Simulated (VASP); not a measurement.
# ScAl3 (P-6m2) in VASP: a series of runs

Runs on ScAl3. Level: PBE. Tasks: single point.

Program: VASP 6.6.1. These are calculated values, not measurements. Logs are shortened: lines on timing, memory, paths and dates and some standing lists are left out, and cuts for length are marked.

## Step 1: The cell of the first run

Symmetry: P-6m2, No. 187, hexagonal system. The conventional cell has a = 3.011 Å, b = 3.011 Å, c = 9.422 Å, α = 90.00°, β = 90.00°, γ = 120.00°. Sc (site symmetry -6m2) has 6 Al at 3.00 Å and 6 Sc at 3.01 Å within 3.9 Å. Within 3.8 Å of Al (site symmetry -6m2) lie 12 Al at 2.86 to 3.01 Å. Al (site symmetry 3m) has 9 Al at 2.86 to 3.01 Å and 3 Sc at 3.00 Å within 3.8 Å.

The cell was generated, and may not be a known phase.

## Step 2: Single point, PBE, collinear spin

Input file INCAR:

```
SYSTEM = ScAl3
ALGO = Normal
EDIFF = 1E-6
ENCUT = 500
GGA = PE
GGA_COMPAT = .False.
ISIF = 2
ISMEAR = 0
ISPIN = 2
LASPH = .True.
LCHARG = .True.
LELF = .True.
LMAXMIX = 4
LORBIT = 11
LREAL = .False.
LVHAR = .True.
LWAVE = .False.
MAGMOM = 1 0 0 0
NBANDS = 22
NELM = 200
PREC = Accurate
SIGMA = 0.1
```

Input file KPOINTS:

```
k-points
0
Gamma
  6 6 2
  0 0 0
```

Input file POSCAR:

```
ScAl3
1.0
    3.0112647783      0.0000000000      0.0000000000
   -1.5056323891      2.6078317955      0.0000000000
    0.0000000000      0.0000000000      9.4220887973
Sc Al
1 3
Direct
    0.0000000000      0.0000000000      0.0000000000
    0.0000000000      0.0000000000      0.5000000000
    0.6666666667      0.3333333333      0.2588960098
    0.6666666667      0.3333333333      0.7411039902
```

Potentials or basis: VASP PAW PBE potentials, release 64 (Sc_sv, Al).

The run is started by

```console
$ cat potpaw_PBE.64/Sc_sv/POTCAR potpaw_PBE.64/Al/POTCAR > POTCAR
$ mpirun -np 1 vasp_std > vasp.out
```

OUTCAR:

```text
SYSTEM = ScAl3
   EDIFF = 1E-6
   ENCUT = 500
   GGA = PE
   ISIF = 2
   ISMEAR = 0
   ISPIN = 2
   LASPH = .True.
   LORBIT = 11
   LREAL = .False.
   NELM = 200
   PREC = Accurate

 ion  position               nearest neighbor table
   1  0.000  0.000  0.000-   3 3.00   4 3.00   3 3.00   4 3.00   3 3.00   4 3.00
   2  0.000  0.000  0.500-   3 2.86   4 2.86   3 2.86   4 2.86   3 2.86   4 2.86
   3  0.667  0.333  0.259-   2 2.86   2 2.86   2 2.86   1 3.00   1 3.00   1 3.00
   4  0.667  0.333  0.741-   2 2.86   2 2.86   2 2.86   1 3.00   1 3.00   1 3.00

  LATTYP: Found a hexagonal cell.
 ALAT       =     3.0112647783
 C/A-ratio  =     3.1289472999

  Lattice vectors:

 A1 = (   3.0112647783,   0.0000000000,   0.0000000000)
 A2 = (  -1.5056323891,   2.6078317955,   0.0000000000)
 A3 = (   0.0000000000,   0.0000000000,   9.4220887973)

Analysis of symmetry for initial positions (statically):
=====================================================================
 Subroutine PRICEL returns:
 Original cell was already a primitive cell.

 Routine SETGRP: Setting up the symmetry group for a
 hexagonal supercell.

 Subroutine GETGRP returns: Found 12 space group operations
 (whereof 12 operations were pure point group operations)
 out of a pool of 24 trial point group operations.

The static configuration has the point symmetry D_3h.

Analysis of symmetry for dynamics (positions and initial velocities):
=====================================================================
 Subroutine PRICEL returns:
 Original cell was already a primitive cell.

 Routine SETGRP: Setting up the symmetry group for a
 hexagonal supercell.

 Subroutine GETGRP returns: Found 12 space group operations
 (whereof 12 operations were pure point group operations)
 out of a pool of 24 trial point group operations.

The dynamic configuration has the point symmetry D_3h.

Analysis of structural, dynamic, and magnetic symmetry:
=====================================================================
 Subroutine PRICEL returns:
 Original cell was already a primitive cell.

 Routine SETGRP: Setting up the symmetry group for a
 hexagonal supercell.

 Subroutine GETGRP returns: Found 12 space group operations
 (whereof 12 operations were pure point group operations)
 out of a pool of 24 trial point group operations.

The overall configuration has the point symmetry D_3h.

 Subroutine INISYM returns: Found 12 space group operations
 (whereof 12 operations are pure point group operations),
 and found     1 'primitive' translations

----------------------------------------------------------------------------------------

                                     Primitive cell

  volume of cell :      73.9905

  direct lattice vectors                    reciprocal lattice vectors
     3.011264778  0.000000000  0.000000000     0.332086374  0.191730157  0.000000000
    -1.505632389  2.607831796  0.000000000     0.000000000  0.383460314  0.000000000
     0.000000000  0.000000000  9.422088797     0.000000000  0.000000000  0.106133578

  length of vectors
     3.011264778  3.011264778  9.422088797     0.383460314  0.383460314  0.106133578

  position of ions in fractional coordinates (direct lattice)
     0.000000000  0.000000000  0.000000000
     0.000000000  0.000000000  0.500000000
     0.666666667  0.333333333  0.258896010
     0.666666667  0.333333333  0.741103990

  ion indices of the primitive-cell ions
   primitive index   ion index
                 1           1
                 2           2
                 3           3
                 4           4

----------------------------------------------------------------------------------------

 KPOINTS: k-points

Automatic generation of k-mesh.
 Grid dimensions read from file:
 generate k-points for:    6    6    2

 Generating k-lattice:

  Cartesian coordinates                     Fractional coordinates (reciprocal lattice)
     0.055347729  0.031955026  0.000000000     0.166666667  0.000000000  0.000000000
     0.000000000  0.063910052  0.000000000     0.000000000  0.166666667  0.000000000
     0.000000000  0.000000000  0.053066789     0.000000000  0.000000000  0.500000000

  Length of vectors
     0.063910052  0.063910052  0.053066789

  Shift w.r.t. Gamma in fractional coordinates (k-lattice)
     0.000000000  0.000000000  0.000000000

 Subroutine IBZKPT returns following result:
 ===========================================

 Found     14 irreducible k-points:

 Following reciprocal coordinates:
            Coordinates               Weight
  0.000000  0.000000  0.000000      1.000000
  0.166667  0.000000  0.000000      6.000000
  0.333333 -0.000000  0.000000      6.000000
  0.500000 -0.000000  0.000000      3.000000
  0.166667  0.166667  0.000000      6.000000
  0.333333  0.166667  0.000000     12.000000
  0.333333  0.333333  0.000000      2.000000
  0.000000  0.000000  0.500000      1.000000
  0.166667  0.000000  0.500000      6.000000
  0.333333 -0.000000  0.500000      6.000000
  0.500000 -0.000000  0.500000      3.000000
  0.166667  0.166667  0.500000      6.000000
  0.333333  0.166667  0.500000     12.000000
  0.333333  0.333333  0.500000      2.000000
   k-points           NKPTS =     14   k-points in BZ     NKDIM =     14   number of bands    NBANDS=     22
   number of dos      NEDOS =    301   number of ions     NIONS =      4
   total plane-waves  NPLWV =  40320
   dimension x,y,z NGX =    24 NGY =   24 NGZ =   70
   dimension x,y,z NGXF=    48 NGYF=   48 NGZF=  140
   ions per type =               1   3
   NGX,Y,Z   is equivalent  to a cutoff of  13.25, 13.25, 12.35 a.u.
   NGXF,Y,Z  is equivalent  to a cutoff of  26.50, 26.50, 24.70 a.u.
 SYSTEM =  ScAl3
   PREC   = accura    normal or accurate (medium, high low for compatibility)
   ISTART =      0    job   : 0-new  1-cont  2-samecut
   ICHARG =      2    charge: 1-file 2-atom 10-const
   ISPIN  =      2    spin polarized calculation?
   LNONCOLLINEAR =      F non collinear calculations
   LSORBIT =      F    spin-orbit coupling
   LASPH  =      T    aspherical Exc in radial PAW
   ENCUT  =  500.0 eV  36.75 Ry    6.06 a.u.   5.49  5.49 17.18*2*pi/ulx,y,z
   NELM   =    200;   NELMIN=  2; NELMDL= -5     # of ELM steps
   EDIFF  = 0.1E-05   stopping-criterion for ELM
   LREAL  =      F    real-space projection
   EDIFFG = 0.1E-04   stopping-criterion for IOM
   NSW    =      0    number of steps for IOM
   IBRION =     -1    ionic relax: 0-MD 1-quasi-New 2-CG
   NFREE  =      0    steps in history (QN), initial steepest desc. (CG)
   ISIF   =      2    stress and relaxation
   ISYM   =      2    0-nonsym 1-usesym 2-fastsym
   POTIM  = 0.5000    time-step for ionic-motion
   TEBEG  =    0.0;   TEEND  =   0.0 temperature during run
   PSTRESS=    0.0 pullay stress
   NELECT =      20.0000    total number of electrons
   NUPDOWN=      -1.0000    fix difference up-down
   EMIN   =  10.00;   EMAX   =-10.00  energy-range for DOS
   EFERMI =   0.00;   METHOD = LEGACY
   ISMEAR =     0;   SIGMA  =   0.10  broadening in eV -4-tet -1-fermi 0-gaus
   EFERMI_NEDOS =   21; number of points for ismear=-14 and -15
   IALGO  =     38    algorithm
   IMIX   =      4    mixing-type and parameters
     AMIX     =   0.40;   BMIX     =  1.00
     AMIX_MAG =   1.60;   BMIX_MAG =  1.00
  volume/ion in A,a.u.               =      18.50       124.83
  Fermi-wavevector in a.u.,A,eV,Ry     =   1.058505  2.000284 15.244415  1.120433
  Thomas-Fermi vector in A             =   2.193817
   LORBIT       =     11    0 simple, 1 ext, 2 COOP (PROOUT), +10 PAW based schemes
   GGA     = PE    functional components
   LHFCALC =     F    Hartree Fock is set to
   AEXX    =    0.0000 exact exchange contribution
   IVDW    =     0    specifies the selected vdW correction
   LEPSILON=     F    determine dielectric tensor
   LRPA    =     F    only Hartree local field effects (RPA)
 spin polarized calculation
 Gauss-broadening in eV      SIGMA  =   0.10
  energy-cutoff  :      500.00
  volume of cell :       73.99
 maximum number of plane-waves:      1918
 NGX is ok and might be reduce to    24

 number of electron      20.0000001 magnetization       0.0016185

 Free energy of the ion-electron system (eV)
  ---------------------------------------------------
  ext. energy  EPLUGINS =         0.00000000
  ---------------------------------------------------
  free energy    TOTEN  =       -17.83797380 eV

  energy without entropy =      -17.82832149  energy(sigma->0) =      -17.83314764

 E-fermi :   6.7871     XC(G=0): -10.1134

 val. band max:        6.4716591601   @ k =   0.3333   0.1667   0.0000
 cond. band min:       6.7877452316   @ k =   0.3333   0.3333   0.0000
 fundamental gap:      0.3160860715
 Fermi energy:         6.7870675070

 spin component 1

 k-point     1 :       0.0000    0.0000    0.0000
  band No.  band energies     occupation
      1     -42.4839      1.00000
      2     -21.2192      1.00000
      3     -20.7768      1.00000
      4     -20.7768      1.00000
      5      -3.6252      1.00000
      6      -1.8768      1.00000
[... 323 lines left out ...]
      5       3.1403      1.00000
      6       3.4075      1.00000
[... 14 lines left out ...]
     21      12.2977      0.00000
     22      15.4308      0.00000
 Fermi energy:         6.7870675070

 spin component 2

 k-point     1 :       0.0000    0.0000    0.0000
  band No.  band energies     occupation
      1     -42.4836      1.00000
      2     -21.2187      1.00000
      3     -20.7765      1.00000
      4     -20.7765      1.00000
      5      -3.6249      1.00000
      6      -1.8765      1.00000
[... 324 lines left out ...]
      6       3.4077      1.00000
[... 14 lines left out ...]
     21      12.2982      0.00000
     22      15.4310      0.00000

------------------------ aborting loop because EDIFF is reached ----------------------------------------

  FORCE on cell =-STRESS in cart. coord.  units (eV):
  Direction    XX          YY          ZZ          XY          YZ          ZX
  --------------------------------------------------------------------------------------
  -------------------------------------------------------------------------------------
  Total       -0.0111083     -0.0111083     -0.0224738     -0.0000000     -0.0000000      0.0000000
  in kB       -0.2405370     -0.2405370     -0.4866431     -0.0000000     -0.0000000      0.0000000
  external PRESSURE =      -0.3225724 kB  Pullay stress =       0.0000000 kB

 VOLUME and BASIS-vectors are now :
 -----------------------------------------------------------------------------
  energy-cutoff  :      500.00
  volume of cell :       73.99
      direct lattice vectors                 reciprocal lattice vectors
     3.011264778  0.000000000  0.000000000     0.332086374  0.191730157  0.000000000
    -1.505632389  2.607831796  0.000000000     0.000000000  0.383460314  0.000000000
     0.000000000  0.000000000  9.422088797     0.000000000  0.000000000  0.106133578

 POSITION                                       TOTAL-FORCE (eV/Angst)
 -----------------------------------------------------------------------------------
      0.00000      0.00000      0.00000        -0.000000      0.000000      0.000000
      0.00000      0.00000      4.71104         0.000000      0.000000      0.000000
      1.50563      0.86928      2.43934         0.000000     -0.000000      0.005869
      1.50563      0.86928      6.98275         0.000000     -0.000000     -0.005869
 -----------------------------------------------------------------------------------
    total drift:                                0.000000     -0.000000     -0.000000

  FREE ENERGIE OF THE ION-ELECTRON SYSTEM (eV)
  ---------------------------------------------------
  free  energy   TOTEN  =       -17.8379738025 eV

  energy  without entropy=      -17.8283214859  energy(sigma->0) =      -17.83314764

 total charge

# of ion       s       p       d       tot
------------------------------------------
    1        2.273   6.130   1.168   9.572
    2        0.429   0.317   0.000   0.745
    3        0.448   0.321   0.000   0.770
    4        0.448   0.321   0.000   0.770
--------------------------------------------------
tot          3.599   7.089   1.168  11.856

 magnetization (x)

# of ion       s       p       d       tot
------------------------------------------
    1        0.000   0.000   0.000   0.000
    2        0.000   0.000   0.000   0.000
    3       -0.000   0.000   0.000   0.000
    4       -0.000   0.000   0.000   0.000
--------------------------------------------------
tot          0.000   0.000   0.000   0.000
```

It took 32 s on 1 thread of Intel Xeon (Emerald Rapids), shared host; peak memory 0.23 GiB.

Results:

| Item | Value |
| --- | --- |
| Free energy | -17.8380 eV |
| Pressure | 0.0 GPa |
| Largest force | 0.006 eV/Å |
| Band gap on the k mesh | zero (filled and empty bands overlap) |
| Net moment | 0.00 μB per cell |
| Valence electrons inside the program's atomic spheres | Sc 9.57; Al 0.74, 0.77 (each value once) |

Forces on the atoms (eV/Å):
```
Sc   0.000  0.000  0.000
Al   0.000  0.000  0.000
Al   0.000  0.000  0.006
Al   0.000  0.000 -0.006
```

Caveat: the k points lie up to 0.40 Å⁻¹ apart, too coarse for converged energies and pressures of a metal.

## Step 3: Single point, PBE

This run uses another cell than the first one, of 17.70 Å³/atom.

Input file INCAR:

```
ALGO = Normal
EDIFF = 1E-6
ENCUT = 500
GGA = PE
GGA_COMPAT = F
ISIF = 2
ISMEAR = 0
LASPH = T
LCHARG = F
LREAL = F
LWAVE = F
NBANDS = 18
NELM = 120
PREC = Accurate
SIGMA = 0.1
```

Input file KPOINTS:

```
k-points
0
Gamma
  6 6 2
```

Input file POSCAR:

```
ScAl3
1.0
    2.9591777900      0.0000000000      0.0000000000
   -1.4795889000      2.5627231400      0.0000000000
    0.0000000000      0.0000000000      9.3348894600
Sc Al
1 3
Direct
    0.0000000000      0.0000000000      0.0000000000
    0.0000000000      0.0000000000      0.5000000000
    0.6666666700      0.3333333300      0.2493840000
    0.6666666700      0.3333333300      0.7506160000
```

Potentials or basis: VASP PAW PBE potentials, release 64 (Sc_sv, Al).

The run is started by

```console
$ cat potpaw_PBE.64/Sc_sv/POTCAR potpaw_PBE.64/Al/POTCAR > POTCAR
$ mpirun -np 1 vasp_std > vasp.out
```

Run time: 16 s. Hardware: 1 thread of Intel Xeon 8481C, shared host; peak memory 0.19 GiB.

It converged, with:

```yaml
Free_energy: -17.7427 eV
Pressure: 3.8 GPa
Largest_force: 0.670 eV/Å
Band_gap_on_the_k_mesh: zero (bands 10 and 11 overlap by 2.50 eV)
```

Forces in eV/Å, atoms in the order of the input:
```
Sc   0.000  0.000  0.000
Al   0.000  0.000  0.000
Al   0.000  0.000  0.670
Al   0.000  0.000 -0.670
```

Stress tensor (GPa, compression positive):
```
4.03 0.00 0.00
0.00 4.03 0.00
0.00 0.00 3.20
```

Levels at points of the mesh, in eV from the Fermi level:
```
           k point  band 6  band 7  band 8  band 9  band 10  band 11  band 12  band 13  band 14  band 15
(0.00, 0.00, 0.00)   -8.76   -7.24   -3.19   -2.61     1.08     1.90     1.90     3.57     3.57     5.26
(0.50, 0.00, 0.00)   -4.76   -3.90   -3.52   -2.42    -1.68    -0.43    -0.40     2.16     2.53     3.45
(0.00, 0.00, 0.50)   -9.17   -6.31   -4.90   -1.08     0.84     1.90     1.90     3.57     3.57     4.40
(0.50, 0.00, 0.50)   -4.76   -4.06   -3.39   -2.66    -1.38    -0.78     0.61     1.22     2.48     2.52
```

Caveat: the k points lie up to 0.41 Å⁻¹ apart, too coarse for converged energies and pressures of a metal.

The gap in the log of VASP goes by the Fermi energy; the results here count the filled bands.